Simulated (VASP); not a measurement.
# TeWSe (r_r1.a) in VASP: single point with PBEsol+D4

Aim: the single point of TeWSe (r_r1.a) with PBEsol+D4.

All numbers are computed with VASP 6.6.1; they aren't measurements. Logs are shortened: lines on timing, memory, paths and dates and some standing lists are left out, and cuts for length are marked.

## Step 1: The cell of the first run

The cell holds a slab with vacuum, 3 atoms: a = 3.315 Å, b = 3.315 Å, c = 26.280 Å, α = 90.00°, β = 90.00°, γ = 120.00°.

## Step 2: Single point, PBEsol+D4

File INCAR:

```
SYSTEM = TeWSe
PREC     = Accurate       ! precision mode
ENCUT    = 400            ! plane-wave cutoff, eV
EDIFF    = 1E-6           ! SCF threshold, eV
ISMEAR   = 0              ! smearing method
SIGMA    = 0.04           ! smearing width, eV
LREAL    = .False.        ! projectors in reciprocal space
LASPH    = .True.         ! aspherical terms in the spheres
NELM     = 120            ! most SCF steps
ALGO     = Normal         ! electronic algorithm
ISIF     = 2              ! what is computed and relaxed
LWAVE    = .False.        ! write WAVECAR
LCHARG   = .False.        ! write CHGCAR
LDIPOL   = .True.       
IDIPOL   = 3            
DIPOL    = 0.5 0.5 0.356
GGA      = PS             ! functional
IVDW     = 13             ! dispersion correction
NBANDS   = 20             ! bands
GGA_COMPAT= .False.      
NELMDL   = -8
```

File KPOINTS:

```
regular mesh
0
Gamma
  12 12 1
  0 0 0
```

File POSCAR:

```
TeWSe
1.0
    3.3146613598      0.0000000000      0.0000000000
   -1.6573306799      2.8705809425      0.0000000000
    0.0000000000      0.0000000000     26.2800000000
Se W Te
1 1 1
Direct
    0.6666666667      0.3333333333      0.2903987723
    0.3333333333      0.6666666667      0.3528562672
    0.6666666667      0.3333333333      0.4249384524
```

Potentials or basis: VASP PAW PBE potentials, release 64 (Se, W_sv, Te).

On the command line:

```bash
$ cat potpaw_PBE.64/Se/POTCAR potpaw_PBE.64/W_sv/POTCAR potpaw_PBE.64/Te/POTCAR > POTCAR
$ mpirun -np 1 vasp_std > vasp.out
```

OUTCAR:

```text
SYSTEM = TeWSe
   PREC = Accurate
   ENCUT = 400
   EDIFF = 1E-6
   ISMEAR = 0
   LREAL = .False.
   LASPH = .True.
   NELM = 120
   ISIF = 2
   GGA = PS
   IVDW = 13
   NELMDL = -8

 ion  position               nearest neighbor table
   1  0.667  0.333  0.290-   2 2.52   2 2.52   2 2.52
   2  0.333  0.667  0.353-   1 2.52   1 2.52   1 2.52   3 2.69   3 2.69   3 2.69
   3  0.667  0.333  0.425-   2 2.69   2 2.69   2 2.69

  LATTYP: Found a hexagonal cell.
 ALAT       =     3.3146613598
 C/A-ratio  =     7.9284117282

  Lattice vectors:

 A1 = (   3.3146613598,   0.0000000000,   0.0000000000)
 A2 = (  -1.6573306799,   2.8705809425,   0.0000000000)
 A3 = (   0.0000000000,   0.0000000000,  26.2800000000)

Analysis of symmetry for initial positions (statically):
=====================================================================
 Subroutine PRICEL returns:
 Original cell was already a primitive cell.

 Routine SETGRP: Setting up the symmetry group for a
 hexagonal supercell.

 Subroutine GETGRP returns: Found  6 space group operations
 (whereof  6 operations were pure point group operations)
 out of a pool of 24 trial point group operations.

The static configuration has the point symmetry C_3v.

Analysis of symmetry for dynamics (positions and initial velocities):
=====================================================================
 Subroutine PRICEL returns:
 Original cell was already a primitive cell.

 Routine SETGRP: Setting up the symmetry group for a
 hexagonal supercell.

 Subroutine GETGRP returns: Found  6 space group operations
 (whereof  6 operations were pure point group operations)
 out of a pool of 24 trial point group operations.

The dynamic configuration has the point symmetry C_3v.

 Subroutine INISYM returns: Found  6 space group operations
 (whereof  6 operations are pure point group operations),
 and found     1 'primitive' translations

----------------------------------------------------------------------------------------

                                     Primitive cell

  volume of cell :     250.0543

  direct lattice vectors                    reciprocal lattice vectors
     3.314661360  0.000000000  0.000000000     0.301689944  0.174180770  0.000000000
    -1.657330680  2.870580943  0.000000000     0.000000000  0.348361541  0.000000000
     0.000000000  0.000000000 26.280000000     0.000000000  0.000000000  0.038051750

  length of vectors
     3.314661360  3.314661360 26.280000000     0.348361541  0.348361541  0.038051750

  position of ions in fractional coordinates (direct lattice)
     0.666666667  0.333333333  0.290398772
     0.333333333  0.666666667  0.352856267
     0.666666667  0.333333333  0.424938452

  ion indices of the primitive-cell ions
   primitive index   ion index
                 1           1
                 2           2
                 3           3

----------------------------------------------------------------------------------------

 KPOINTS: regular mesh

Automatic generation of k-mesh.
 Grid dimensions read from file:
 generate k-points for:   12   12    1

 Generating k-lattice:

  Cartesian coordinates                     Fractional coordinates (reciprocal lattice)
     0.025140829  0.014515064  0.000000000     0.083333333  0.000000000  0.000000000
     0.000000000  0.029030128  0.000000000     0.000000000  0.083333333  0.000000000
     0.000000000  0.000000000  0.038051750     0.000000000  0.000000000  1.000000000

  Length of vectors
     0.029030128  0.029030128  0.038051750

  Shift w.r.t. Gamma in fractional coordinates (k-lattice)
     0.000000000  0.000000000  0.000000000

 Subroutine IBZKPT returns following result:
 ===========================================

 Found     19 irreducible k-points:

 Following reciprocal coordinates:
            Coordinates               Weight
  0.000000  0.000000  0.000000      1.000000
  0.083333  0.000000  0.000000      6.000000
  0.166667  0.000000  0.000000      6.000000
  0.250000  0.000000  0.000000      6.000000
  0.333333  0.000000  0.000000      6.000000
  0.416667  0.000000  0.000000      6.000000
[... 11 lines left out ...]
  0.333333  0.250000  0.000000     12.000000
  0.333333  0.333333  0.000000      2.000000
   k-points           NKPTS =     19   k-points in BZ     NKDIM =     19   number of bands    NBANDS=     20
   number of dos      NEDOS =    301   number of ions     NIONS =      3
   total plane-waves  NPLWV = 103680
   dimension x,y,z NGX =    24 NGY =   24 NGZ =  180
   dimension x,y,z NGXF=    48 NGYF=   48 NGZF=  360
   ions per type =               1   1   1
   NGX,Y,Z   is equivalent  to a cutoff of  12.04, 12.04, 11.39 a.u.
   NGXF,Y,Z  is equivalent  to a cutoff of  24.07, 24.07, 22.77 a.u.
 SYSTEM =  TeWSe
   PREC   = accura    normal or accurate (medium, high low for compatibility)
   ISTART =      0    job   : 0-new  1-cont  2-samecut
   ICHARG =      2    charge: 1-file 2-atom 10-const
   ISPIN  =      1    spin polarized calculation?
   LNONCOLLINEAR =      F non collinear calculations
   LSORBIT =      F    spin-orbit coupling
   LASPH  =      T    aspherical Exc in radial PAW
   ENCUT  =  400.0 eV  29.40 Ry    5.42 a.u.   5.41  5.41 42.86*2*pi/ulx,y,z
   NELM   =    120;   NELMIN=  2; NELMDL= -8     # of ELM steps
   EDIFF  = 0.1E-05   stopping-criterion for ELM
   LREAL  =      F    real-space projection
   EDIFFG = 0.1E-04   stopping-criterion for IOM
   NSW    =      0    number of steps for IOM
   IBRION =     -1    ionic relax: 0-MD 1-quasi-New 2-CG
   NFREE  =      0    steps in history (QN), initial steepest desc. (CG)
   ISIF   =      2    stress and relaxation
   ISYM   =      2    0-nonsym 1-usesym 2-fastsym
   POTIM  = 0.5000    time-step for ionic-motion
   TEBEG  =    0.0;   TEEND  =   0.0 temperature during run
   PSTRESS=    0.0 pullay stress
   NELECT =      26.0000    total number of electrons
   NUPDOWN=      -1.0000    fix difference up-down
   EMIN   =  10.00;   EMAX   =-10.00  energy-range for DOS
   EFERMI =   0.00;   METHOD = LEGACY
   ISMEAR =     0;   SIGMA  =   0.04  broadening in eV -4-tet -1-fermi 0-gaus
   EFERMI_NEDOS =   21; number of points for ismear=-14 and -15
   IALGO  =     38    algorithm
   IMIX   =      4    mixing-type and parameters
     AMIX     =   0.40;   BMIX     =  1.00
     AMIX_MAG =   1.60;   BMIX_MAG =  1.00
  volume/ion in A,a.u.               =      83.35       562.48
  Fermi-wavevector in a.u.,A,eV,Ry     =   0.769818  1.454744  8.063073  0.592619
  Thomas-Fermi vector in A             =   1.870888
   LORBIT       =      0    0 simple, 1 ext, 2 COOP (PROOUT), +10 PAW based schemes
   GGA     = PS    functional components
   LHFCALC =     F    Hartree Fock is set to
   AEXX    =    0.0000 exact exchange contribution
   IVDW    =    13    specifies the selected vdW correction
   LEPSILON=     F    determine dielectric tensor
   LRPA    =     F    only Hartree local field effects (RPA)
 non-spin polarized calculation
 Gauss-broadening in eV      SIGMA  =   0.04
  energy-cutoff  :      400.00
  volume of cell :      250.05
 maximum number of plane-waves:      4609
 NGX is ok and might be reduce to    24
   NGX = 11   NGY = 11   NGZ = 85

 dipolmoment           0.000000      0.000000      0.000004 electrons x Angstroem

 number of electron      25.9999998 magnetization

 dipolmoment           0.000000      0.000000     -0.036196 electrons x Angstroem

 Free energy of the ion-electron system (eV)
  ---------------------------------------------------
  ext. energy  EPLUGINS =         0.00000000
  ---------------------------------------------------
  free energy    TOTEN  =       -22.01309956 eV

  energy without entropy =      -22.01309956  energy(sigma->0) =      -22.01309956

 E-fermi :  -1.4132     XC(G=0):  -3.2464

 val. band max:       -1.7571153131   @ k =   0.3333   0.3333   0.0000
 cond. band min:      -0.2939556175   @ k =   0.1667   0.1667   0.0000
 fundamental gap:      1.4631596956
 Fermi energy:        -1.4132035286

 k-point     1 :       0.0000    0.0000    0.0000
  band No.  band energies     occupation
      1     -75.4847      2.00000
      2     -39.7893      2.00000
      3     -39.6074      2.00000
      4     -39.6074      2.00000
      5     -16.0978      2.00000
      6     -14.6791      2.00000
[... 12 lines left out ...]
     19       3.0694      0.00000
     20       3.1913      0.00000

 k-point     2 :       0.0833    0.0000    0.0000
  band No.  band energies     occupation
      1     -75.4841      2.00000
      2     -39.7865      2.00000
      3     -39.6220      2.00000
      4     -39.6108      2.00000
      5     -15.9948      2.00000
      6     -14.5966      2.00000
[... 12 lines left out ...]
     19       3.2787      0.00000
     20       3.3223      0.00000

 k-point     3 :       0.1667    0.0000    0.0000
  band No.  band energies     occupation
      1     -75.4824      2.00000
      2     -39.7787      2.00000
      3     -39.6618      2.00000
      4     -39.6202      2.00000
      5     -15.7036      2.00000
      6     -14.3493      2.00000
[... 12 lines left out ...]
     19       3.6719      0.00000
     20       3.7098      0.00000

 k-point     4 :       0.2500    0.0000    0.0000
  band No.  band energies     occupation
      1     -75.4801      2.00000
      2     -39.7681      2.00000
      3     -39.7156      2.00000
      4     -39.6330      2.00000
      5     -15.2814      2.00000
      6     -13.9390      2.00000
[... 314 lines left out ...]
 k-point    18 :       0.3333    0.2500    0.0000
  band No.  band energies     occupation
      1     -75.4746      2.00000
      2     -39.7847      2.00000
      3     -39.7429      2.00000
      4     -39.7204      2.00000
      5     -14.1800      2.00000
      6     -12.2245      2.00000
[... 12 lines left out ...]
     19       4.8666      0.00000
     20       6.0584      0.00000

 k-point    19 :       0.3333    0.3333    0.0000
  band No.  band energies     occupation
      1     -75.4743      2.00000
      2     -39.7677      2.00000
      3     -39.7464      2.00000
      4     -39.7415      2.00000
      5     -14.1145      2.00000
      6     -12.0746      2.00000
[... 12 lines left out ...]
     19       4.3210      0.00000
     20       6.4301      0.00000

------------------------ aborting loop because EDIFF is reached ----------------------------------------

 vacuum level on the upper side and lower side of the slab       (xc-potential included)        -0.343         0.330

  DFT-D4 for vdW energy calculation

  Edisp (eV):   -0.65564

  FORCE on cell =-STRESS in cart. coord.  units (eV):
  Direction    XX          YY          ZZ          XY          YZ          ZX
  --------------------------------------------------------------------------------------
  -------------------------------------------------------------------------------------
  Total       1.16773     1.16773     0.14090     0.00000     0.00000     0.00000
  in kB       7.48199     7.48199     0.90277     0.00000     0.00000     0.00000
  external pressure =        5.29 kB  Pullay stress =        0.00 kB

 VOLUME and BASIS-vectors are now :
 -----------------------------------------------------------------------------
  energy-cutoff  :      400.00
  volume of cell :      250.05
      direct lattice vectors                 reciprocal lattice vectors
     3.314661360  0.000000000  0.000000000     0.301689944  0.174180770  0.000000000
    -1.657330680  2.870580943  0.000000000     0.000000000  0.348361541  0.000000000
     0.000000000  0.000000000 26.280000000     0.000000000  0.000000000  0.038051750

 POSITION                                       TOTAL-FORCE (eV/Angst)
 -----------------------------------------------------------------------------------
      1.65733      0.95686      7.63168        -0.000000      0.000000     -0.057076
     -0.00000      1.91372      9.27306         0.000000     -0.000000      0.024758
      1.65733      0.95686     11.16738        -0.000000      0.000000      0.032318
 -----------------------------------------------------------------------------------
    total drift:                                0.000000     -0.000000     -0.000374

  FREE ENERGIE OF THE ION-ELECTRON SYSTEM (eV)
  ---------------------------------------------------
  free  energy   TOTEN  =       -22.6687395201 eV

  energy  without entropy=      -22.6687395201  energy(sigma->0) =      -22.66873952

 vacuum level on the upper side and lower side of the slab         2.843         3.531
```

It took 69 s on 1 thread of Intel Xeon 6975P-C (Granite Rapids), shared host; peak memory 0.34 GiB.

What came out:

- Free energy: -22.6687 eV
- Largest force: 0.057 eV/Å
- Band gap on the k mesh: 1.46 eV, indirect (least direct gap 1.77 eV)
- Dispersion energy per atom: -0.219 eV

Forces in eV/Å, atoms in the order of the input:
```
Se   0.000  0.000 -0.057
W    0.000  0.000  0.025
Te   0.000  0.000  0.032
```

Caveat: the PAW data sets were made with another functional, which shifts forces and pressure a little; spin-orbit coupling is left out, which moves the levels of the heavy elements.
